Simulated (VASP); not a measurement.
Set up this calculation in VASP 6.6.1, as the native input.

* Task: single point
* Functional: PBE
* Potentials or basis: VASP PAW PBE potentials, release 64 (Si, Ge_d)
* Cutoff: 500 eV
* k mesh: 3 × 3 × 5
* Occupations: gaussian, width 0.2 eV
* Spin: no spin polarisation
* Dipole correction: no
* Further INCAR settings: ALGO = Normal; EDIFF = 1e-06; NBANDS = 31

The structure of Si2Ge lies in POSCAR:

```
Si2Ge
1.0
    5.7065956694      0.0000000000      0.0000000000
    0.0000000000      5.7065956694      0.0000000000
    0.0000000000      0.0000000000      3.9389246579
Si Ge
4 2
Direct
    0.1929597191      0.8070402809      0.0000000000
    0.6929597191      0.6929597191      0.5000000000
    0.8070402809      0.1929597191      0.0000000000
    0.3070402809      0.3070402809      0.5000000000
    0.5000000000      0.5000000000      0.0000000000
    0.0000000000      0.0000000000      0.5000000000
```

The cell was generated, and may not be a known phase.

The input as run:

INCAR

```
PREC = Accurate
ENCUT = 500
EDIFF = 1E-6
ISMEAR = 0
SIGMA = 0.2
LREAL = F
LASPH = T
NELM = 120
ALGO = Normal
ISIF = 2
LWAVE = F
LCHARG = F
GGA = PE
NBANDS = 31
GGA_COMPAT = F
```

KPOINTS

```
Automatic mesh
0
Gamma
  3 3 5
```

Potentials or basis: VASP PAW PBE potentials, release 64 (Si, Ge_d).

The run is started by

```console
$ cat potpaw_PBE.64/Si/POTCAR potpaw_PBE.64/Ge_d/POTCAR > POTCAR
$ mpirun -np 1 vasp_std > vasp.out
```

Results of the run:

The pressure is 0.5 GPa. The largest force is 0.022 eV/Å. The band gap on the k mesh is zero (bands 22 and 23 overlap by 1.46 eV).

Caveat: the k points lie up to 0.37 Å⁻¹ apart, too coarse for converged energies and pressures of a metal.

Run time: 23 s on 1 thread of Intel Xeon 8481C, with other jobs on the host, peak memory 0.22 GiB.
